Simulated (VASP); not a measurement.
Here is a VASP 6.6.1 calculation.

The input INCAR:

```
SYSTEM = Al2Ru
PREC     = Accurate       ! precision mode
ENCUT    = 520            ! plane-wave cutoff, eV
EDIFF    = 1E-7           ! SCF threshold, eV
ISMEAR   = 0              ! smearing method
SIGMA    = 0.01           ! smearing width, eV
LREAL    = .FALSE.        ! projectors in reciprocal space
LASPH    = .TRUE.         ! aspherical terms in the spheres
NELM     = 60             ! most SCF steps
ALGO     = Normal         ! electronic algorithm
ISIF     = 2              ! what is computed and relaxed
LWAVE    = .FALSE.        ! write WAVECAR
LCHARG   = .FALSE.        ! write CHGCAR
GGA      = PS             ! functional
NBANDS   = 29             ! bands
```

Contents of KPOINTS:

```
Automatic mesh
0
G
  12 12 12
  0 0 0
```

The input POSCAR:

```
Al2Ru
1.0
    0.0000000000      3.9878161334      4.3849694321
    2.3506280291      0.0000000000      4.3849694321
    2.3506280291      3.9878161334      0.0000000000
Al Ru
4 2
Direct
    0.0789307575      0.4210692425      0.0789307575
    0.4210692425      0.0789307575      0.4210692425
    0.1710692425      0.8289307575      0.1710692425
    0.8289307575      0.1710692425      0.8289307575
    0.7500000000      0.7500000000      0.7500000000
    0.5000000000      0.5000000000      0.5000000000
```

Potentials or basis: VASP PAW PBE potentials, release 64 (Al, Ru_pv).

Launch:

```console
$ cat potpaw_PBE.64/Al/POTCAR potpaw_PBE.64/Ru_pv/POTCAR > POTCAR
$ mpirun -np 1 vasp_std > vasp.out
```

(1) Predict the pressure.

Results:

(1) 0.1 GPa.

Caveat: the PAW data sets were made with another functional, which shifts forces and pressure a little.

The PBEsol single point behind this (6 atoms in its input) needed 10 min on one MPI rank of Intel Xeon Platinum 8488C (Sapphire Rapids). The host was shared with other jobs.
